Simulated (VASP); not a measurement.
Here is a VASP 6.6.1 calculation.

POSCAR

```
CsH
1.0
    0.0000000000      3.1891954590      3.1891954590
    3.1891954590      0.0000000000      3.1891954590
    3.1891954590      3.1891954590      0.0000000000
Cs H
1 1
Direct
    0.0000000000      0.0000000000      0.0000000000
    0.5000000000      0.5000000000      0.5000000000
```

Contents of INCAR.step1:

```
ALGO = Normal
EDIFF = 1E-5
ENCUT = 520
GGA = PE
ISIF = 2
ISMEAR = 0
LASPH = T
LREAL = F
LWAVE = T
NBANDS = 12
NELM = 60
PREC = Accurate
SIGMA = 0.01
```

INCAR.step2

```
AEXX = 0.25
ALGO = Normal
EDIFF = 1E-7
ENCUT = 520
GGA = PE
ISIF = 2
ISMEAR = 0
ISTART = 1
LASPH = T
LCHARG = T
LELF = T
LHFCALC = T
LREAL = F
LVHAR = T
LWAVE = F
NBANDS = 12
NELM = 60
PREC = Accurate
PRECFOCK = Normal
SIGMA = 0.01
```

KPOINTS

```
k-points
0
Gamma
  6 6 6
```

Potentials or basis: VASP PAW PBE potentials, release 64 (Cs_sv, H).

The run is started by

```bash
$ cat potpaw_PBE.64/Cs_sv/POTCAR potpaw_PBE.64/H/POTCAR > POTCAR
$ cp INCAR.step1 INCAR
$ mpirun -np 1 vasp_std > vasp.out
$ cp INCAR.step2 INCAR
$ mpirun -np 1 vasp_std > vasp.out
```

(1) Estimate the pressure.

(2) Predict the band gap on the k mesh.

Answers

(1) 0.1 GPa.

(2) 3.96 eV.

Caveat: the PAW data sets were made with another functional, which shifts forces and pressure a little; spin-orbit coupling is left out, which moves the levels of the heavy elements.

Run time: the PBE0 single point behind this (2 atoms in its input) needed 55 min (wall time) on one MPI rank of AMD EPYC 7R43 (Zen 3). The host was shared with other jobs, which can slow a run.
